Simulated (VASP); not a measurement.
Runs of VASP 6.6.1 on BaP. The structure is that of space group Pm-3m (No. 221), or close to it. The cells are those of the table. The cell was generated, and may not be a known phase.

| task | cell | k mesh | cutoff (eV) | gap on the mesh (eV) | pressure (GPa) |
| --- | --- | --- | --- | --- | --- |
| single point | a = 3.938 Å, 2 atoms | 4 × 4 × 4 | 520 | none | 0.3 |
| single point | a = 3.914 Å, 2 atoms | 14 × 14 × 14 | 520 | none | 0.7 |
| single point | a = 4.017 Å, 2 atoms | 4 × 4 × 4 | 520 | none | (a) |
| relaxation of cell and atoms | relaxed from a = 3.938 Å, 2 atoms | 14 × 14 × 14 | 600 | none | 0.0 |
| relaxation of cell and atoms | relaxed from a = 4.017 Å, 2 atoms | 4 × 4 × 4 | 600 | none | 0.1 |

Alike in all rows: level PBE; potentials or basis VASP PAW PBE potentials, release 64 (Ba_sv, P); no spin polarisation; smearing gaussian 0.1 eV.

Estimate the missing entries.

(a) -1.9.

Caveats: some runs use coarse meshes; spin-orbit coupling is left out, which moves the levels of the heavy elements; an odd number of electrons without spin polarisation forces a metal; a magnetic or distorted state may lie lower; the relaxation stopped at its first step, so nothing moved (at least some runs).

A k mesh can miss the band edges, and the runs leave out spin-orbit coupling on Ba.

A gap of «none» marks levels without a gap at the run's occupations.

Wall time of the runs with 2 atoms in the input: PBE single point (3 runs), 5.9 to 49 s each; PBE cell relaxation (2 runs), 9.7 to 34 s each. They ran on one MPI rank of Intel Xeon 8481C. Launch command: `mpirun -np 1 vasp_std > vasp.out`. Each time covers all that its run computed. The hosts were shared with other jobs, which can slow a run.
